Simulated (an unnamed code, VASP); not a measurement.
**One calculation of AlCo3, two programs**

```xyz
4
Lattice="3.6451 0.0000 0.0000 0.0000 3.6451 0.0000 0.0000 0.0000 3.6451" Properties=species:S:1:pos:R:3 pbc="T T T"
Co    0.0000    1.8225    1.8225
Co    1.8225    0.0000    1.8225
Co    1.8225    1.8225    0.0000
Al    0.0000    0.0000    0.0000
```

Alike in both runs: task single point; functional PBEsol; k mesh 8 × 8 × 8; occupations fermi-dirac, width 0.05 eV; collinear spin.

|  | VASP | unnamed code |
| --- | --- | --- |
| version | VASP 6.6.1 | unnamed code |
| potentials or method | VASP PAW PBE potentials, release 64 (Co, Al) | unnamed-code PAW |
| plane-wave cutoff (eV) | 520 | 420 |
| valence electrons in the cell | 30 | 54 |

The unnamed code gave:

```
gap on the k mesh at the Fermi level (eV)                     : none
pressure (GPa)                                                : -16.3
net moment per atom (μB)                                      : 0.98
size of the moment on the site where the two differ most (μB) : 1.38
```

Q: What did VASP give for the same quantities?

A: gap on the k mesh at the Fermi level (eV): none; pressure (GPa): -16.4; net moment per atom (μB): 0.98; size of the moment on the site where the two differ most (μB): 1.35.

VASP's potentials were made for PBE, not for PBEsol. Site moments also hang on the region over which each program counts them. A gap of «none» marks a metal or a gap that the smearing closes. VASP's potentials hold 30 valence electrons a cell and the unnamed code's 54, so a difference there can come from the potentials and not from the codes.

Cost of the runs:

|  | VASP | unnamed code |
| --- | --- | --- |
| wall time | not given | 6.7 s |
| run on | 1 core | 1 thread |
| processor | Intel Xeon 6975P-C (Granite Rapids) | Intel Xeon at 2.3 GHz |
| launch command | `mpirun -np 1 vasp_std > vasp.out` | `dft run input.yaml --threads 1 --pin off --max-ram 3584MiB --backend cpu --events-out ev --progress --plain --runs-dir out` |

Each time is that of a single run on a host shared with other jobs, which can slow it. A time includes anything else that the run computed. The unnamed code was a development build.
